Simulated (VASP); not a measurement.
Set up this calculation in VASP 6.6.1, as the native input.

```yaml
Task: single point
Functional: PBEsol
Potentials_or_basis: VASP PAW PBE potentials, release 64 (Hg, Te)
Cutoff: 520 eV
k_mesh: 12 × 12 × 4
Occupations: gaussian, width 0.02 eV
Spin: no spin polarisation
Dipole_correction: no
Further_INCAR_settings: ALGO = Normal; EDIFF = 1e-07; NBANDS = 36
```

The structure of HgTe lies in POSCAR:

```
HgTe
1.0
    4.5129127516      0.0000000000      0.0000000000
   -2.2564563758      3.9082970879      0.0000000000
    0.0000000000      0.0000000000     10.1563178308
Hg Te
3 3
Direct
    0.3556896551      0.3556896551      0.0000000000
    0.0000000000      0.6443103449      0.6666666667
    0.6443103449      0.0000000000      0.3333333333
    0.4587185872      0.4587185872      0.5000000000
    0.0000000000      0.5412814128      0.1666666667
    0.5412814128      0.0000000000      0.8333333333
```

One way to write it, as run:

INCAR

```
ALGO = Normal
EDIFF = 1E-7
ENCUT = 520
GGA = PS
ISIF = 2
ISMEAR = 0
LASPH = T
LCHARG = F
LREAL = F
LWAVE = F
NBANDS = 36
NELM = 80
PREC = Accurate
SIGMA = 0.02
```

KPOINTS

```
k-points
0
Gamma
  12 12 4
```

Potentials or basis: VASP PAW PBE potentials, release 64 (Hg, Te).

Run with:

```bash
$ cat potpaw_PBE.64/Hg/POTCAR potpaw_PBE.64/Te/POTCAR > POTCAR
$ mpirun -np 1 vasp_std > vasp.out
```

Results of the run:

| Quantity | Value |
| --- | --- |
| Pressure | 0.2 GPa |
| Largest force | 0.032 eV/Å |
| Band gap on the k mesh | 0.34 eV, indirect (least direct gap 0.56 eV) |

Caveat: the PAW data sets were made with another functional, which shifts forces and pressure a little; spin-orbit coupling is left out, which moves the levels of the heavy elements.

Run time: 9.3 min on 1 thread of Intel Xeon 6975P-C, on a shared host, peak memory 0.55 GiB.
